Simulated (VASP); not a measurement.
# AlCo (Pm-3m) in VASP: notebook

AlCo is run at these levels: PBE; tasks: single point, relaxation of cell and atoms.

All numbers are computed with VASP 6.6.1; they aren't measurements. Logs are shortened: lines on timing, memory, paths and dates and some standing lists are left out, and cuts for length are marked.

## (1) The cell of the first run

Symmetry: Pm-3m, No. 221, cubic system. The conventional cell has a = 2.813 Å, b = 2.813 Å, c = 2.813 Å, α = 90.00°, β = 90.00°, γ = 90.00°. Al (site symmetry m-3m) has 8 Co at 2.44 Å and 6 Al at 2.81 Å within 3.2 Å. Within 3.2 Å of Co (site symmetry m-3m) lie 8 Al at 2.44 Å and 6 Co at 2.81 Å.

## (2) Single point, PBE, collinear spin, ferromagnetic start

Input file INCAR:

```
SYSTEM = AlCo
PREC = Accurate
ENCUT = 600
EDIFF = 1E-6
ISMEAR = 1
SIGMA = 0.1
LREAL = .FALSE.
LASPH = .TRUE.
NELM = 200
ALGO = Normal
ISIF = 2
LWAVE = .FALSE.
LCHARG = .FALSE.
ISPIN = 2
MAGMOM = 0 2.5
LORBIT = 11
LMAXMIX = 4
GGA = PE
NBANDS = 17
GGA_COMPAT = .FALSE.
```

Input file KPOINTS:

```
Automatic mesh
0
G
  8 8 8
  0 0 0
```

Input file POSCAR:

```
AlCo
1.0
    2.8132936014      0.0000000000      0.0000000000
    0.0000000000      2.8132936014      0.0000000000
    0.0000000000      0.0000000000      2.8132936014
Al Co
1 1
Direct
    0.0000000000      0.0000000000      0.0000000000
    0.5000000000      0.5000000000      0.5000000000
```

Potentials or basis: VASP PAW PBE potentials, release 64 (Al, Co).

Command:

```
$ cat potpaw_PBE.64/Al/POTCAR potpaw_PBE.64/Co/POTCAR > POTCAR
$ mpirun -np 1 vasp_std > vasp.out
```

OUTCAR:

```text
SYSTEM = AlCo
   PREC = Accurate
   ENCUT = 600
   EDIFF = 1E-6
   ISMEAR = 1
   LREAL = .FALSE.
   LASPH = .TRUE.
   NELM = 200
   ISIF = 2
   ISPIN = 2
   LORBIT = 11
   GGA = PE

 ion  position               nearest neighbor table
   1  0.000  0.000  0.000-   2 2.44   2 2.44   2 2.44   2 2.44   2 2.44   2 2.44   2 2.44   2 2.44

   2  0.500  0.500  0.500-   1 2.44   1 2.44   1 2.44   1 2.44   1 2.44   1 2.44   1 2.44   1 2.44

  LATTYP: Found a simple cubic cell.
 ALAT       =     2.8132936014

  Lattice vectors:

 A1 = (   2.8132936014,   0.0000000000,   0.0000000000)
 A2 = (   0.0000000000,   2.8132936014,   0.0000000000)
 A3 = (   0.0000000000,   0.0000000000,   2.8132936014)

Analysis of symmetry for initial positions (statically):
=====================================================================
 Subroutine PRICEL returns:
 Original cell was already a primitive cell.

 Routine SETGRP: Setting up the symmetry group for a
 simple cubic supercell.

 Subroutine GETGRP returns: Found 48 space group operations
 (whereof 48 operations were pure point group operations)
 out of a pool of 48 trial point group operations.

The static configuration has the point symmetry O_h .

Analysis of symmetry for dynamics (positions and initial velocities):
=====================================================================
 Subroutine PRICEL returns:
 Original cell was already a primitive cell.

 Routine SETGRP: Setting up the symmetry group for a
 simple cubic supercell.

 Subroutine GETGRP returns: Found 48 space group operations
 (whereof 48 operations were pure point group operations)
 out of a pool of 48 trial point group operations.

The dynamic configuration has the point symmetry O_h .

Analysis of structural, dynamic, and magnetic symmetry:
=====================================================================
 Subroutine PRICEL returns:
 Original cell was already a primitive cell.

 Routine SETGRP: Setting up the symmetry group for a
 simple cubic supercell.

 Subroutine GETGRP returns: Found 48 space group operations
 (whereof 48 operations were pure point group operations)
 out of a pool of 48 trial point group operations.

The overall configuration has the point symmetry O_h .

 Subroutine INISYM returns: Found 48 space group operations
 (whereof 48 operations are pure point group operations),
 and found     1 'primitive' translations

----------------------------------------------------------------------------------------

                                     Primitive cell

  volume of cell :      22.2662

  direct lattice vectors                    reciprocal lattice vectors
     2.813293601  0.000000000  0.000000000     0.355455257  0.000000000  0.000000000
     0.000000000  2.813293601  0.000000000     0.000000000  0.355455257  0.000000000
     0.000000000  0.000000000  2.813293601     0.000000000  0.000000000  0.355455257

  length of vectors
     2.813293601  2.813293601  2.813293601     0.355455257  0.355455257  0.355455257

  position of ions in fractional coordinates (direct lattice)
     0.000000000  0.000000000  0.000000000
     0.500000000  0.500000000  0.500000000

  ion indices of the primitive-cell ions
   primitive index   ion index
                 1           1
                 2           2

----------------------------------------------------------------------------------------

 KPOINTS: Automatic mesh

Automatic generation of k-mesh.
 Grid dimensions read from file:
 generate k-points for:    8    8    8

 Generating k-lattice:

  Cartesian coordinates                     Fractional coordinates (reciprocal lattice)
     0.044431907  0.000000000  0.000000000     0.125000000  0.000000000  0.000000000
     0.000000000  0.044431907  0.000000000     0.000000000  0.125000000  0.000000000
     0.000000000  0.000000000  0.044431907     0.000000000  0.000000000  0.125000000

  Length of vectors
     0.044431907  0.044431907  0.044431907

  Shift w.r.t. Gamma in fractional coordinates (k-lattice)
     0.000000000  0.000000000  0.000000000

 Subroutine IBZKPT returns following result:
 ===========================================

 Found     35 irreducible k-points:

 Following reciprocal coordinates:
            Coordinates               Weight
  0.000000  0.000000  0.000000      1.000000
  0.125000  0.000000  0.000000      6.000000
  0.250000  0.000000  0.000000      6.000000
  0.375000  0.000000  0.000000      6.000000
  0.500000  0.000000  0.000000      3.000000
  0.125000  0.125000  0.000000     12.000000
[... 16 lines left out ...]
  0.375000  0.375000  0.125000     24.000000
  0.500000  0.375000  0.125000     24.000000
 [... further k-points ...]
   k-points           NKPTS =     35   k-points in BZ     NKDIM =     35   number of bands    NBANDS=     17
   number of dos      NEDOS =    301   number of ions     NIONS =      2
   total plane-waves  NPLWV =  13824
   dimension x,y,z NGX =    24 NGY =   24 NGZ =   24
   dimension x,y,z NGXF=    48 NGYF=   48 NGZF=   48
   ions per type =               1   1
   NGX,Y,Z   is equivalent  to a cutoff of  14.18, 14.18, 14.18 a.u.
   NGXF,Y,Z  is equivalent  to a cutoff of  28.36, 28.36, 28.36 a.u.
 SYSTEM =  AlCo
   PREC   = accura    normal or accurate (medium, high low for compatibility)
   ISTART =      0    job   : 0-new  1-cont  2-samecut
   ICHARG =      2    charge: 1-file 2-atom 10-const
   ISPIN  =      2    spin polarized calculation?
   LNONCOLLINEAR =      F non collinear calculations
   LSORBIT =      F    spin-orbit coupling
   LASPH  =      T    aspherical Exc in radial PAW
   ENCUT  =  600.0 eV  44.10 Ry    6.64 a.u.   5.62  5.62  5.62*2*pi/ulx,y,z
   NELM   =    200;   NELMIN=  2; NELMDL= -5     # of ELM steps
   EDIFF  = 0.1E-05   stopping-criterion for ELM
   LREAL  =      F    real-space projection
   EDIFFG = 0.1E-04   stopping-criterion for IOM
   NSW    =      0    number of steps for IOM
   IBRION =     -1    ionic relax: 0-MD 1-quasi-New 2-CG
   NFREE  =      0    steps in history (QN), initial steepest desc. (CG)
   ISIF   =      2    stress and relaxation
   ISYM   =      2    0-nonsym 1-usesym 2-fastsym
   POTIM  = 0.5000    time-step for ionic-motion
   TEBEG  =    0.0;   TEEND  =   0.0 temperature during run
   PSTRESS=    0.0 pullay stress
   NELECT =      12.0000    total number of electrons
   NUPDOWN=      -1.0000    fix difference up-down
   EMIN   =  10.00;   EMAX   =-10.00  energy-range for DOS
   EFERMI =   0.00;   METHOD = LEGACY
   ISMEAR =     1;   SIGMA  =   0.10  broadening in eV -4-tet -1-fermi 0-gaus
   EFERMI_NEDOS =   21; number of points for ismear=-14 and -15
   IALGO  =     38    algorithm
   IMIX   =      4    mixing-type and parameters
     AMIX     =   0.40;   BMIX     =  1.00
     AMIX_MAG =   1.60;   BMIX_MAG =  1.00
  volume/ion in A,a.u.               =      11.13        75.13
  Fermi-wavevector in a.u.,A,eV,Ry     =   1.332253  2.517594 24.148971  1.774899
  Thomas-Fermi vector in A             =   2.461202
   LORBIT       =     11    0 simple, 1 ext, 2 COOP (PROOUT), +10 PAW based schemes
   GGA     = PE    functional components
   LHFCALC =     F    Hartree Fock is set to
   AEXX    =    0.0000 exact exchange contribution
   IVDW    =     0    specifies the selected vdW correction
   LEPSILON=     F    determine dielectric tensor
   LRPA    =     F    only Hartree local field effects (RPA)
 spin polarized calculation
 Methfessel and Paxton  Order N= 1 SIGMA  =   0.10
  energy-cutoff  :      600.00
  volume of cell :       22.27
 maximum number of plane-waves:       768
 NGX is ok and might be reduce to    24

 number of electron      11.9999997 magnetization       0.0017759

 Free energy of the ion-electron system (eV)
  ---------------------------------------------------
  ext. energy  EPLUGINS =         0.00000000
  ---------------------------------------------------
  free energy    TOTEN  =       -11.96079838 eV

  energy without entropy =      -11.96152543  energy(sigma->0) =      -11.96104073

 E-fermi :  11.1043     XC(G=0): -12.4559

 val. band max:       11.0451994850   @ k =   0.5000   0.3750   0.0000
 cond. band min:      11.1367982234   @ k =   0.5000   0.3750   0.1250
 fundamental gap:      0.0915987384
 Fermi energy:        11.1043451161

 spin component 1

 k-point     1 :       0.0000    0.0000    0.0000
  band No.  band energies     occupation
      1      -0.2351      1.00000
      2       7.9595      1.00000
      3       7.9595      1.00000
      4      10.2074      1.00000
      5      10.2074      1.00000
      6      10.2074      1.00000
[... 9 lines left out ...]
     16      35.1495      0.00000
     17      35.1495      0.00000
[... 441 lines left out ...]
 k-point    24 :       0.5000    0.3750    0.1250
  band No.  band energies     occupation
      1       5.5393      1.00000
      2       6.9092      1.00000
      3       8.1421      1.00000
      4       8.7836      1.00000
      5       9.7785      1.00000
      6      10.0185      1.00000
[... 9 lines left out ...]
     16      33.0784      0.00000
     17      36.1767      0.00000

 [... further k-points ...]

 spin component 2

 k-point     1 :       0.0000    0.0000    0.0000
  band No.  band energies     occupation
      1      -0.2355      1.00000
      2       7.9621      1.00000
      3       7.9621      1.00000
      4      10.2089      1.00000
      5      10.2089      1.00000
      6      10.2089      1.00000
[... 9 lines left out ...]
     16      35.1489      0.00000
     17      35.1489      0.00000
[... 441 lines left out ...]
 k-point    24 :       0.5000    0.3750    0.1250
  band No.  band energies     occupation
      1       5.5394      1.00000
      2       6.9095      1.00000
      3       8.1425      1.00000
      4       8.7856      1.00000
      5       9.7802      1.00000
      6      10.0194      1.00000
[... 9 lines left out ...]
     16      33.0780      0.00000
     17      36.1762      0.00000

 [... further k-points ...]

------------------------ aborting loop because EDIFF is reached ----------------------------------------

  FORCE on cell =-STRESS in cart. coord.  units (eV):
  Direction    XX          YY          ZZ          XY          YZ          ZX
  --------------------------------------------------------------------------------------
  -------------------------------------------------------------------------------------
  Total        1.0974697      1.0974697      1.0974697      0.0000000      0.0000000      0.0000000
  in kB       78.9692384     78.9692384     78.9692384      0.0000000      0.0000000      0.0000000
  external PRESSURE =      78.9692384 kB  Pullay stress =       0.0000000 kB

 VOLUME and BASIS-vectors are now :
 -----------------------------------------------------------------------------
  energy-cutoff  :      600.00
  volume of cell :       22.27
      direct lattice vectors                 reciprocal lattice vectors
     2.813293601  0.000000000  0.000000000     0.355455257  0.000000000  0.000000000
     0.000000000  2.813293601  0.000000000     0.000000000  0.355455257  0.000000000
     0.000000000  0.000000000  2.813293601     0.000000000  0.000000000  0.355455257

 POSITION                                       TOTAL-FORCE (eV/Angst)
 -----------------------------------------------------------------------------------
      0.00000      0.00000      0.00000         0.000000      0.000000      0.000000
      1.40665      1.40665      1.40665         0.000000      0.000000      0.000000
 -----------------------------------------------------------------------------------
    total drift:                                0.000000     -0.000000     -0.000000

  FREE ENERGIE OF THE ION-ELECTRON SYSTEM (eV)
  ---------------------------------------------------
  free  energy   TOTEN  =       -11.9607983843 eV

  energy  without entropy=      -11.9615254321  energy(sigma->0) =      -11.96104073

 total charge

# of ion       s       p       d       tot
------------------------------------------
    1        0.400   0.446   0.000   0.846
    2        0.448   0.543   7.535   8.525
--------------------------------------------------
tot          0.848   0.989   7.535   9.371

 magnetization (x)

# of ion       s       p       d       tot
------------------------------------------
    1       -0.000  -0.000   0.000  -0.000
    2       -0.000  -0.000   0.002   0.002
--------------------------------------------------
tot         -0.000  -0.000   0.002   0.002
```

It took 20 s on 1 thread of Intel Xeon 8481C, shared host; peak memory 0.16 GiB.

Results:

| Property | Result |
| --- | --- |
| Free energy | -11.9608 eV |
| Pressure | 7.9 GPa |
| Band gap on the k mesh | zero (filled and empty bands overlap) |
| Net moment | 0.00 μB per cell |
| Valence electrons inside the program's atomic spheres | Al 0.85; Co 8.53 |

Caveat: the cell stands under pressure; the moments typed at the start vanished in this run.

## (3) Single point, PBE, collinear spin, ferromagnetic start

This run uses another cell than the first one, of 11.47 Å³/atom.

Input file INCAR:

```
  ALGO = Normal
  EDIFF = 1E-6
  ENCUT = 600
  GGA = PE
  GGA_COMPAT = F
  ISIF = 2
  ISMEAR = 1
  ISPIN = 2
  LASPH = T
  LCHARG = T
  LELF = T
  LMAXMIX = 4
  LORBIT = 11
  LREAL = F
  LVHAR = T
  LWAVE = F
  MAGMOM = 0 2.5
  NBANDS = 17
  NELM = 200
  PREC = Accurate
  SIGMA = 0.1
```

Input file KPOINTS:

```
k-points
0
Gamma
  8 8 8
```

Input file POSCAR:

```
AlCo
1.0
    2.8413547302      0.0000000000      0.0000000000
    0.0000000000      2.8413547302      0.0000000000
    0.0000000000      0.0000000000      2.8413547302
Al Co
1 1
Direct
    0.0000000000      0.0000000000      0.0000000000
    0.5000000000      0.5000000000      0.5000000000
```

Potentials or basis: VASP PAW PBE potentials, release 64 (Al, Co).

Command:

```
$ cat potpaw_PBE.64/Al/POTCAR potpaw_PBE.64/Co/POTCAR > POTCAR
$ mpirun -np 1 vasp_std > vasp.out
```

Run time: 27 s. Hardware: 1 thread of Intel Xeon 8481C, shared host; peak memory 0.17 GiB.

Results (log left out):

```
Free energy                                           : -11.9812 eV
Pressure                                              : 1.9 GPa
Band gap on the k mesh                                : zero (filled and empty bands overlap)
Net moment                                            : 0.00 μB per cell
Valence electrons inside the program's atomic spheres : Al 0.83; Co 8.47
```

Levels at points of the mesh, in eV from the Fermi level:
Spin up:
| k point | band 4 | band 5 | band 6 | band 7 | band 8 | band 9 |
| --- | --- | --- | --- | --- | --- | --- |
| (0.00, 0.00, 0.00) | -0.86 | -0.86 | -0.86 | 6.02 | 6.02 | 6.02 |
| (0.50, 0.00, 0.00) | -1.74 | -1.74 | -0.74 | 0.18 | 8.42 | 10.67 |
| (0.50, 0.50, 0.00) | -2.69 | -1.53 | -1.53 | -0.25 | 2.45 | 3.50 |
| (0.50, 0.50, 0.50) | -0.21 | -0.21 | 2.39 | 2.39 | 2.39 | 4.20 |
Spin down:
```tsv
k point	band 3	band 4	band 5	band 6	band 7	band 8	band 9	band 10
(0.00, 0.00, 0.00)	-3.00	-0.86	-0.86	-0.86	6.02	6.02	6.02	8.78
(0.50, 0.00, 0.00)	-2.40	-1.74	-1.74	-0.74	0.18	8.42	10.67	10.67
(0.50, 0.50, 0.00)	-2.69	-2.69	-1.53	-1.53	-0.25	2.45	3.50	12.86
(0.50, 0.50, 0.50)	-3.98	-0.21	-0.21	2.39	2.39	2.39	4.20	5.37
```

Caveat: the moments typed at the start vanished in this run.

## (4) Relaxation of cell and atoms, PBE, collinear spin, ferromagnetic start, target pressure 8 GPa, at which the enthalpy is minimised

This run uses another cell than the first one, of 11.21 Å³/atom.

Input file INCAR:

```
SYSTEM = AlCo
PREC = Accurate
ENCUT = 600
EDIFF = 1E-7
ISMEAR = 1
SIGMA = 0.1
LREAL = .False.
LASPH = .True.
NELM = 200
ALGO = Normal
ISIF = 3
LWAVE = .False.
LCHARG = .False.
ISPIN = 2
MAGMOM = 0 2.5
LORBIT = 11
LMAXMIX = 4
GGA = PE
IBRION = 2
NSW = 80
EDIFFG = -0.01
PSTRESS = 80.0
GGA_COMPAT = .False.
NELMIN = 4
```

Input file KPOINTS:

```
Automatic mesh
0
Gamma
  8 8 8
  0 0 0
```

Input file POSCAR:

```
AlCo
1.0
    2.8194030000      0.0000000000      0.0000000000
    0.0000000000      2.8194030000      0.0000000000
    0.0000000000      0.0000000000      2.8194030000
Al Co
1 1
Direct
    0.0000000000      0.0000000000      0.0000000000
    0.5000000000      0.5000000000      0.5000000000
```

Command:

```
$ cat potpaw_PBE.64/Al/POTCAR potpaw_PBE.64/Co/POTCAR > POTCAR
$ mpirun -np 1 vasp_std > vasp.out
```

Run time: 48 s. Hardware: 1 thread of Intel Xeon 8481C, shared host; peak memory 0.16 GiB.

Results (log left out):

```yaml
Free_energy: -11.9601 eV
Relaxed_volume: 11.13 Å³/atom
Relaxed_cell: a = 2.813 Å, b = 2.813 Å, c = 2.813 Å, α = 90.00°, β = 90.00°, γ = 90.00°
Space_group_after_relaxing_to_0.1_Å: Pm-3m (No. 221)
Energy_change_on_relaxing_the_run_minimises_the_enthalpy: +3.6 meV/atom
Ionic_steps: 3
Pressure_after_relaxing: 8.0 GPa
Band_gap_on_the_k_mesh: zero (filled and empty bands overlap)
Net_moment: 0.00 μB per cell
Valence_electrons_inside_the_program's_atomic_spheres: Al 0.85; Co 8.53
```

The path:
```tsv
step	energy change (eV)	largest force (eV/Å)	pressure (GPa)	volume (Å³)
1	0.0000	0.0000	6.49	22.41
2	0.0172	0.0000	9.77	22.07
3	0.0073	0.0000	8.00	22.25
```

Final structure:
```xyz
2
Lattice="2.8126 0.0000 0.0000 0.0000 2.8126 0.0000 0.0000 0.0000 2.8126" Properties=species:S:1:pos:R:3 pbc="T T T"
Al    0.0000    0.0000    0.0000
Co    1.4063    1.4063    1.4063
```

Levels at points of the mesh, in eV from the Fermi level:
Spin up:
| k point | band 4 | band 5 | band 6 | band 7 | band 8 | band 9 |
| --- | --- | --- | --- | --- | --- | --- |
| (0.00, 0.00, 0.00) | -0.90 | -0.90 | -0.90 | 6.17 | 6.17 | 6.17 |
| (0.50, 0.00, 0.00) | -1.81 | -1.81 | -0.78 | 0.19 | 8.45 | 10.84 |
| (0.50, 0.50, 0.00) | -2.76 | -1.60 | -1.60 | -0.26 | 2.54 | 3.68 |
| (0.50, 0.50, 0.50) | -0.22 | -0.22 | 2.39 | 2.39 | 2.39 | 4.49 |
Spin down:
| k point | band 2 | band 3 | band 4 | band 5 | band 6 | band 7 | band 8 | band 9 | band 10 | band 11 |
| --- | --- | --- | --- | --- | --- | --- | --- | --- | --- | --- |
| (0.00, 0.00, 0.00) | -3.15 | -3.15 | -0.90 | -0.90 | -0.90 | 6.17 | 6.17 | 6.17 | 8.90 | 8.90 |
| (0.50, 0.00, 0.00) | -6.83 | -2.52 | -1.81 | -1.81 | -0.78 | 0.19 | 8.45 | 10.84 | 10.84 | 12.07 |
| (0.50, 0.50, 0.00) | -3.22 | -2.76 | -2.76 | -1.60 | -1.60 | -0.26 | 2.54 | 3.68 | 13.22 | 16.19 |
| (0.50, 0.50, 0.50) | -4.13 | -4.13 | -0.22 | -0.22 | 2.39 | 2.39 | 2.39 | 4.49 | 5.54 | 5.54 |

Caveat: the cell is relaxed towards a set pressure, so the run minimises the enthalpy, not the energy; the moments typed at the start vanished in this run.

The gap in the log of VASP goes by the Fermi energy; the results here count the filled bands.